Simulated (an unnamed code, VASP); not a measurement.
## Mn: VASP beside the unnamed code

Contents of INCAR:

```
  PREC = Accurate
  ENCUT = 500
  EDIFF = 1E-6
  ISMEAR = -1
  SIGMA = 0.05
  LREAL = False
  LASPH = True
  NELM = 200
  ALGO = Normal
  ISIF = 2
  LWAVE = False
  LCHARG = False
  ISPIN = 2
  MAGMOM = 0.397 -0.116 -0.116
  LORBIT = 11
  LMAXMIX = 4
  GGA = RP
  NBANDS = 30
  GGA_COMPAT = False
```

File KPOINTS:

```
Automatic mesh
0
Gamma
  10 10 14
```

File POSCAR:

```
Mn
1.0
    3.8216155669      0.0000000000      0.0000000000
   -1.9108077834      3.3096161644      0.0000000000
    0.0000000000      0.0000000000      2.4015195647
Mn
3
Direct
    0.0000000000      1.0000000000      0.0000000000
    0.3333333333      0.6666666667      0.5000000000
    0.6666666667      0.3333333333      0.5000000000
```

Input for the unnamed code:

```yaml
crystal:
  lattice:
    - [3.8216155669, 0.0, 0.0]
    - [-1.9108077834, 3.3096161644, 0.0]
    - [0.0, 0.0, 2.4015195647]
  atoms:
    - { symbol: Mn, position: [0.0, 1.0, 0.0], spin: 0.397 }
    - { symbol: Mn, position: [0.3333333333, 0.6666666667, 0.5], spin: -0.116 }
    - { symbol: Mn, position: [0.6666666667, 0.3333333333, 0.5], spin: -0.116 }
hamiltonian:
  xc: rpbe
  pseudopotentials:
    kind: paw
    paw:
      Mn: "pseudopotentials/Mn.paw"
basis:
  ecutwfc: 420
  fft_grid_basis: typed
kpoints:
  mp_grid: { grid: [10, 10, 14], shift: [0, 0, 0] }
magnetization:
  spin_polarized: true
scf:
  occupations: { method: fermi_dirac, width: 0.05 }
  lower_state_search: "off"
output:
  stress: true
```

Alike in both runs: task single point; functional RPBE; k mesh 10 × 10 × 14; occupations fermi-dirac, width 0.05 eV; collinear spin.

|  | VASP | unnamed code |
| --- | --- | --- |
| version | VASP 6.6.1 | unnamed code |
| potentials or method | VASP PAW PBE potentials, release 64 (Mn_pv) | plane waves (420 eV) with PAW, scalar-relativistic |
| plane-wave cutoff (eV) | 500 | 420 |
| valence electrons in the cell | 39 | 45 |

The unnamed code gave:

| Item | Value |
| --- | --- |
| pressure (GPa) | 25.8 |
| traceless stress, the component that is largest in VASP (GPa) | -1.12 |
| net moment per atom (μB) | 0.00 |

Question: Estimate VASP's values.

Answer: Pressure (GPa): 25.8; traceless stress, the component that is largest in VASP (GPa): -1.32; net moment per atom (μB): 0.00.

VASP's potentials were made for PBE, not for RPBE. With one functional, cell and mesh, what is left measures potentials, basis and numerics. VASP's potentials hold 39 valence electrons a cell and the unnamed code's 45, so a difference there can come from the potentials and not from the codes. The unnamed code's warnings: seeded moment not kept.

Time and hardware:

|  | VASP | unnamed code |
| --- | --- | --- |
| wall time | not given | 19 s |
| run on | 1 core | 2 threads |
| processor | virtual AMD Turin | Intel Xeon Platinum 8559C (Emerald Rapids) |
| launch command | `mpirun -np 1 vasp_std > vasp.out` | `dft run input.yaml --threads 2 --pin off --max-ram 5120MiB --backend cpu --events-out ev --progress --plain --runs-dir out` |

Each time is that of a single run on a shared host, so it is rough. A run may also have computed things that aren't shown. The unnamed code was a development build. These times show the scale of the cost.
